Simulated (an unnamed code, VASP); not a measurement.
## One calculation of Ge, two programs

```
CELL_PARAMETERS angstrom
5.12410 2.95840 2.12193
-5.12410 2.95840 2.12193
0.00000 -5.91680 2.12193
ATOMIC_POSITIONS crystal
Ge 0.71604 0.71604 0.71604
Ge 0.28396 0.28396 0.28396
Ge 0.02894 0.72536 0.53229
Ge 0.53229 0.02894 0.72536
Ge 0.72536 0.53229 0.02894
Ge 0.97106 0.27464 0.46771
Ge 0.46771 0.97106 0.27464
Ge 0.27464 0.46771 0.97106
```

Alike in both runs: task single point; functional LDA; k mesh 9 × 9 × 9; occupations gaussian, width 0.15 eV; no spin polarisation.

|  | VASP | unnamed code |
| --- | --- | --- |
| version | VASP 6.6.1 | unnamed code |
| potentials or method | VASP PAW LDA potentials, release 64 (Ge_d) | scalar-relativistic, plane waves, PAW |
| plane-wave cutoff (eV) | 520 | 420 |
| valence electrons in the cell | 112 | 112 |

The unnamed code gave:

```
gap on the k mesh at the Fermi level (eV)                     : none
pressure (GPa)                                                : -9.1
traceless stress, the component that is largest in VASP (GPa) : -2.08
rms of the force components (eV/Å)                            : 0.243
```

Estimate VASP's values.

gap on the k mesh at the Fermi level (eV): none; pressure (GPa): -9.1; traceless stress, the component that is largest in VASP (GPa): -2.11; rms of the force components (eV/Å): 0.242.

The unnamed code warns that its potentials were made for another functional, while VASP's fit it. LDA's correlation is that of Perdew and Zunger in VASP and of Perdew and Wang (1992) in the unnamed code. Atom by atom the forces differ by 0.001 eV/Å (rms over components). A gap of «none» marks a metal or a gap that the smearing closes.

Cost of the runs:

|  | VASP | unnamed code |
| --- | --- | --- |
| wall time | not given | 7.3 s |
| run on | 4 cores (one MPI rank each) | 4 threads |
| processor | virtual AMD Turin | AMD EPYC 9R45 (Zen 5) |
| launch command | `mpirun -np 4 vasp_std > vasp.out` | `dft run input.yaml --threads 4 --pin off --max-ram 8192MiB --backend cpu --events-out ev --progress --plain --runs-dir out` |

Each run was timed once on a shared host, so it is rough. A time includes anything else that the run computed. The unnamed code was a development build. These times show the scale of the cost.
